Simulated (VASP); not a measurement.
# Cr (P6_3/mmc) in VASP: single point with PBE

Aim: the single point of Cr with PBE.

All numbers are computed with VASP 6.6.1; they aren't measurements. Logs are shortened: lines on timing, memory, paths and dates and some standing lists are left out, and cuts for length are marked.

## 1. The cell of the first run

Symmetry: P6_3/mmc, No. 194, hexagonal system. The conventional cell has a = 2.488 Å, b = 2.488 Å, c = 4.449 Å, α = 90.00°, β = 90.00°, γ = 120.00°. Cr (site symmetry -6m2) has 12 Cr at 2.49 to 2.65 Å within 3.3 Å.

This isn't the form of Cr at room conditions, which is bcc.

## 2. Single point, PBE, collinear spin, ferromagnetic start (11.92 Å³/atom)

File POSCAR:

```
Cr
1.0
    2.4877402548      0.0000000000      0.0000000000
   -1.2438701274      2.1544462587      0.0000000000
    0.0000000000      0.0000000000      4.4489437430
Cr
2
Direct
    0.3333333333      0.6666666667      0.2500000000
    0.6666666667      0.3333333333      0.7500000000
```

File INCAR.step1:

```
PREC = Accurate
ENCUT = 520
EDIFF = 1E-7
ISMEAR = -1
SIGMA = 0.08
LREAL = False
LASPH = True
NELM = 150
ALGO = Normal
ISIF = 2
LWAVE = False
LCHARG = True
ISPIN = 2
MAGMOM = 2 2
LMAXMIX = 4
GGA = PE
NBANDS = 23
```

File KPOINTS.step1:

```
Automatic mesh
0
Gamma
  19 19 10
```

File INCAR.step2:

```
PREC = Accurate
ENCUT = 520
EDIFF = 1E-7
ISMEAR = -5
SIGMA = 0.08
LREAL = False
LASPH = True
NELM = 150
ALGO = Normal
ISIF = 2
LWAVE = False
LCHARG = False
ISPIN = 2
MAGMOM = 2 2
LORBIT = 11
LMAXMIX = 4
GGA = PE
NBANDS = 23
NEDOS = 1001
ICHARG = 11
```

File KPOINTS.step2:

```
Automatic mesh
0
Gamma
  29 29 15
```

Potentials or basis: VASP PAW PBE potentials, release 64 (Cr_pv).

Started as:

```console
$ cat potpaw_PBE.64/Cr_pv/POTCAR > POTCAR
$ cp INCAR.step1 INCAR
$ cp KPOINTS.step1 KPOINTS
$ mpirun -np 1 vasp_std > vasp.out
$ cp INCAR.step2 INCAR
$ cp KPOINTS.step2 KPOINTS
$ mpirun -np 1 vasp_std > vasp.out
```

OUTCAR:

```text
PREC = Accurate
   ENCUT = 520
   EDIFF = 1E-7
   ISMEAR = -5
   LREAL = False
   LASPH = True
   NELM = 150
   ISIF = 2
   ISPIN = 2
   LORBIT = 11
   GGA = PE
   ICHARG = 11

 ion  position               nearest neighbor table
   1  0.333  0.667  0.250-   2 2.65   2 2.65   2 2.65   2 2.65   2 2.65   2 2.65
   2  0.667  0.333  0.750-   1 2.65   1 2.65   1 2.65   1 2.65   1 2.65   1 2.65

  LATTYP: Found a hexagonal cell.
 ALAT       =     2.4877402548
 C/A-ratio  =     1.7883473704

  Lattice vectors:

 A1 = (   2.4877402548,   0.0000000000,   0.0000000000)
 A2 = (  -1.2438701274,   2.1544462587,   0.0000000000)
 A3 = (   0.0000000000,   0.0000000000,   4.4489437430)

Analysis of symmetry for initial positions (statically):
=====================================================================
 Subroutine PRICEL returns:
 Original cell was already a primitive cell.

 Routine SETGRP: Setting up the symmetry group for a
 hexagonal supercell.

 Subroutine GETGRP returns: Found 24 space group operations
 (whereof 12 operations were pure point group operations)
 out of a pool of 24 trial point group operations.

The static configuration has the point symmetry D_3d.
 The point group associated with its full space group is D_6h.

Analysis of symmetry for dynamics (positions and initial velocities):
=====================================================================
 Subroutine PRICEL returns:
 Original cell was already a primitive cell.

 Routine SETGRP: Setting up the symmetry group for a
 hexagonal supercell.

 Subroutine GETGRP returns: Found 24 space group operations
 (whereof 12 operations were pure point group operations)
 out of a pool of 24 trial point group operations.

The dynamic configuration has the point symmetry D_3d.
 The point group associated with its full space group is D_6h.

Analysis of structural, dynamic, and magnetic symmetry:
=====================================================================
 Subroutine PRICEL returns:
 Original cell was already a primitive cell.

 Routine SETGRP: Setting up the symmetry group for a
 hexagonal supercell.

 Subroutine GETGRP returns: Found 24 space group operations
 (whereof 12 operations were pure point group operations)
 out of a pool of 24 trial point group operations.

The overall configuration has the point symmetry D_3d.
 The point group associated with its full space group is D_6h.

 Subroutine INISYM returns: Found 24 space group operations
 (whereof 12 operations are pure point group operations),
 and found     1 'primitive' translations

----------------------------------------------------------------------------------------

                                     Primitive cell

  volume of cell :      23.8450

  direct lattice vectors                    reciprocal lattice vectors
     2.487740255  0.000000000  0.000000000     0.401971226  0.232078195  0.000000000
    -1.243870127  2.154446259  0.000000000     0.000000000  0.464156391  0.000000000
     0.000000000  0.000000000  4.448943743     0.000000000  0.000000000  0.224772453

  length of vectors
     2.487740255  2.487740255  4.448943743     0.464156391  0.464156391  0.224772453

  position of ions in fractional coordinates (direct lattice)
     0.333333333  0.666666667  0.250000000
     0.666666667  0.333333333  0.750000000

  ion indices of the primitive-cell ions
   primitive index   ion index
                 1           1
                 2           2

----------------------------------------------------------------------------------------

 KPOINTS: Automatic mesh

Automatic generation of k-mesh.
 Grid dimensions read from file:
 generate k-points for:   29   29   15

 Generating k-lattice:

  Cartesian coordinates                     Fractional coordinates (reciprocal lattice)
     0.013861077  0.008002696  0.000000000     0.034482759  0.000000000  0.000000000
     0.000000000  0.016005393  0.000000000     0.000000000  0.034482759  0.000000000
     0.000000000  0.000000000  0.014984830     0.000000000  0.000000000  0.066666667

  Length of vectors
     0.016005393  0.016005393  0.014984830

  Shift w.r.t. Gamma in fractional coordinates (k-lattice)
     0.000000000  0.000000000  0.000000000

 TETIRR: Found  12412 inequivalent tetrahedra from    75690

 Subroutine IBZKPT returns following result:
 ===========================================

 Found    680 irreducible k-points:

 Following reciprocal coordinates:
            Coordinates               Weight
  0.000000  0.000000  0.000000      1.000000
  0.034483  0.000000  0.000000      6.000000
  0.068966  0.000000  0.000000      6.000000
  0.103448 -0.000000  0.000000      6.000000
  0.137931  0.000000  0.000000      6.000000
  0.172414  0.000000  0.000000      6.000000
[... 16 lines left out ...]
  0.275862  0.034483  0.000000     12.000000
  0.310345  0.034483  0.000000     12.000000
 [... further k-points ...]
   k-points           NKPTS =    680   k-points in BZ     NKDIM =    680   number of bands    NBANDS=     23
   number of dos      NEDOS =   1001   number of ions     NIONS =      2
   total plane-waves  NPLWV =  14400
   dimension x,y,z NGX =    20 NGY =   20 NGZ =   36
   dimension x,y,z NGXF=    40 NGYF=   40 NGZF=   72
   ions per type =               2
   NGX,Y,Z   is equivalent  to a cutoff of  13.37, 13.37, 13.45 a.u.
   NGXF,Y,Z  is equivalent  to a cutoff of  26.73, 26.73, 26.90 a.u.
 SYSTEM =  unknown system
   PREC   = accura    normal or accurate (medium, high low for compatibility)
   ISTART =      0    job   : 0-new  1-cont  2-samecut
   ICHARG =     11    charge: 1-file 2-atom 10-const
   ISPIN  =      2    spin polarized calculation?
   LNONCOLLINEAR =      F non collinear calculations
   LSORBIT =      F    spin-orbit coupling
   LASPH  =      T    aspherical Exc in radial PAW
   ENCUT  =  520.0 eV  38.22 Ry    6.18 a.u.   4.63  4.63  8.27*2*pi/ulx,y,z
   NELM   =    150;   NELMIN=  2; NELMDL=  0     # of ELM steps
   EDIFF  = 0.1E-06   stopping-criterion for ELM
   LREAL  =      F    real-space projection
   EDIFFG = 0.1E-05   stopping-criterion for IOM
   NSW    =      0    number of steps for IOM
   IBRION =     -1    ionic relax: 0-MD 1-quasi-New 2-CG
   NFREE  =      0    steps in history (QN), initial steepest desc. (CG)
   ISIF   =      2    stress and relaxation
   ISYM   =      2    0-nonsym 1-usesym 2-fastsym
   POTIM  = 0.5000    time-step for ionic-motion
   TEBEG  =    0.0;   TEEND  =   0.0 temperature during run
   PSTRESS=    0.0 pullay stress
   NELECT =      24.0000    total number of electrons
   NUPDOWN=      -1.0000    fix difference up-down
   EMIN   =  10.00;   EMAX   =-10.00  energy-range for DOS
   EFERMI =   0.00;   METHOD = LEGACY
   ISMEAR =    -5;   SIGMA  =   0.08  broadening in eV -4-tet -1-fermi 0-gaus
   EFERMI_NEDOS =   21; number of points for ismear=-14 and -15
   IALGO  =     38    algorithm
   IMIX   =      4    mixing-type and parameters
     AMIX     =   0.40;   BMIX     =  1.00
     AMIX_MAG =   1.60;   BMIX_MAG =  1.00
  volume/ion in A,a.u.               =      11.92        80.46
  Fermi-wavevector in a.u.,A,eV,Ry     =   1.640638  3.100356 36.622697  2.691692
  Thomas-Fermi vector in A             =   2.731242
   LORBIT       =     11    0 simple, 1 ext, 2 COOP (PROOUT), +10 PAW based schemes
   GGA     = PE    functional components
   LHFCALC =     F    Hartree Fock is set to
   AEXX    =    0.0000 exact exchange contribution
   IVDW    =     0    specifies the selected vdW correction
   LEPSILON=     F    determine dielectric tensor
   LRPA    =     F    only Hartree local field effects (RPA)
 spin polarized calculation
 Fermi weights with tetrahedron method with Bloechl corrections
  energy-cutoff  :      520.00
  volume of cell :       23.85
 maximum number of plane-waves:       665
 NGX is ok and might be reduce to    20

 number of electron      24.0000018 magnetization       0.0000018

 Free energy of the ion-electron system (eV)
  ---------------------------------------------------
  ext. energy  EPLUGINS =         0.00000000
  ---------------------------------------------------
  free energy    TOTEN  =       -18.22378443 eV

  energy without entropy =      -18.22378443  energy(sigma->0) =      -18.22378443

 E-fermi :  10.3771     XC(G=0): -13.4676

 val. band max:       10.4108513401   @ k =   0.2414   0.0000   0.0000
 cond. band min:      10.3225698266   @ k =   0.1724   0.1034   0.0000
 fundamental gap:     -0.0882815134
 Fermi energy:        10.3771372098

 spin component 1

 k-point     1 :       0.0000    0.0000    0.0000
  band No.  band energies     occupation
      1     -32.8831      1.00000
      2     -32.2201      1.00000
      3     -32.0620      1.00000
      4     -32.0620      1.00000
      5     -31.9986      1.00000
      6     -31.9986      1.00000
[... 15 lines left out ...]
     22      30.3255      0.00000
     23      30.5097      0.00000
[... 575 lines left out ...]
      1     -32.6829      1.00000
      2     -32.6485      1.00000
      3     -32.6047      1.00000
      4     -32.2662      1.00000
      5     -32.2276      1.00000
      6     -32.1234      1.00000
[... 15 lines left out ...]
     22      22.8174      0.00000
     23      27.2810      0.00000

 [... further k-points ...]

 spin component 2

 k-point     1 :       0.0000    0.0000    0.0000
  band No.  band energies     occupation
      1     -32.8831      1.00000
      2     -32.2201      1.00000
      3     -32.0620      1.00000
      4     -32.0620      1.00000
      5     -31.9986      1.00000
      6     -31.9986      1.00000
[... 15 lines left out ...]
     22      30.3255      0.00000
     23      30.5097      0.00000
[... 575 lines left out ...]
      1     -32.6829      1.00000
      2     -32.6485      1.00000
      3     -32.6047      1.00000
      4     -32.2662      1.00000
      5     -32.2276      1.00000
      6     -32.1234      1.00000
[... 15 lines left out ...]
     22      22.8174      0.00000
     23      27.2810      0.00000

 [... further k-points ...]

------------------------ aborting loop because EDIFF is reached ----------------------------------------

  FORCE on cell =-STRESS in cart. coord.  units (eV):
  Direction    XX          YY          ZZ          XY          YZ          ZX
  --------------------------------------------------------------------------------------
  -------------------------------------------------------------------------------------
  Total       -0.3912593     -0.3912593     -0.2433166     -0.0000000      0.0000000      0.0000000
  in kB      -26.2892168    -26.2892168    -16.3487544     -0.0000000      0.0000000      0.0000000
  external PRESSURE =     -22.9757294 kB  Pullay stress =       0.0000000 kB

 VOLUME and BASIS-vectors are now :
 -----------------------------------------------------------------------------
  energy-cutoff  :      520.00
  volume of cell :       23.85
      direct lattice vectors                 reciprocal lattice vectors
     2.487740255  0.000000000  0.000000000     0.401971226  0.232078195  0.000000000
    -1.243870127  2.154446259  0.000000000     0.000000000  0.464156391  0.000000000
     0.000000000  0.000000000  4.448943743     0.000000000  0.000000000  0.224772453

 POSITION                                       TOTAL-FORCE (eV/Angst)
 -----------------------------------------------------------------------------------
     -0.00000      1.43630      1.11224         0.000000      0.000000     -0.000000
      1.24387      0.71815      3.33671        -0.000000     -0.000000      0.000000
 -----------------------------------------------------------------------------------
    total drift:                               -0.000000      0.000000     -0.000000

  FREE ENERGIE OF THE ION-ELECTRON SYSTEM (eV)
  ---------------------------------------------------
  free  energy   TOTEN  =       -18.2237844306 eV

  energy  without entropy=      -18.2237844306  energy(sigma->0) =      -18.22378443

 total charge

# of ion       s       p       d       tot
------------------------------------------
    1        0.441   6.372   4.207  11.020
    2        0.441   6.372   4.207  11.020
--------------------------------------------------
tot          0.882  12.743   8.414  22.039

 magnetization (x)

# of ion       s       p       d       tot
------------------------------------------
    1       -0.000   0.000  -0.000  -0.000
    2       -0.000   0.000  -0.000  -0.000
--------------------------------------------------
tot         -0.000   0.000  -0.000  -0.000
```

Run time: 5.2 min. Hardware: 1 thread of Intel Xeon 6975P-C (Granite Rapids), shared host; peak memory 0.63 GiB.

Results:

```
Net moment                                            : 0.00 μB per cell
Valence electrons inside the program's atomic spheres : Cr 11.02
```

Caveat: an empty level that is flat over the whole mesh can mark a ghost state of the potentials, or a narrow d or f band; the moments typed at the start vanished in this run.
